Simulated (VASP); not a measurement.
Input of a VASP 6.6.1 run:

INCAR

```
PREC = Accurate
ENCUT = 400
EDIFF = 1E-6
ISMEAR = 0
SIGMA = 0.05
LREAL = F
LASPH = T
NELM = 120
ALGO = Normal
ISIF = 2
LWAVE = F
LCHARG = F
LDIPOL = T
IDIPOL = 3
DIPOL = 0.5 0.5 0.382
GGA = PE
IVDW = 12
NBANDS = 31
GGA_COMPAT = F
NELMDL = -8
```

Contents of KPOINTS:

```
Automatic mesh
0
Gamma
  9 9 1
```

File POSCAR:

```
PtS2
1.0
    3.5412330581      0.0000000000      0.0000000000
   -1.7706165290      3.0667977890      0.0000000000
    0.0000000000      0.0000000000     22.4677902592
Pt S
2 4
Direct
    0.0000000000      0.0000000000      0.2555635200
    0.4444444444     -0.4444444444      0.5089883145
    0.3333333333      0.6666666667      0.3108403207
    0.6666666667      0.3333333333      0.2002867193
    0.7777777778      0.2222222222      0.5642651152
    1.1111111111     -0.1111111111      0.4537115138
```

Potentials or basis: VASP PAW PBE potentials, release 64 (Pt, S).

Launch:

```bash
$ cat potpaw_PBE.64/Pt/POTCAR potpaw_PBE.64/S/POTCAR > POTCAR
$ mpirun -np 1 vasp_std > vasp.out
```

(1) Predict the band gap on the k mesh.

(2) What does it give for the largest force?

(3) Predict the dispersion energy per atom.

Results:

(1) 1.35 eV (least direct gap 1.48 eV).

(2) 0.071 eV/Å.

(3) -0.322 eV.

Caveat: the cell differs from its parent crystal (layers slid over each other); spin-orbit coupling is left out, which moves the levels of the heavy elements.

Time and hardware: the PBE+D3(BJ) single point behind this (6 atoms in its input) took 2.1 min (wall time) on one MPI rank of Intel Xeon (Emerald Rapids). The host was shared with other jobs.
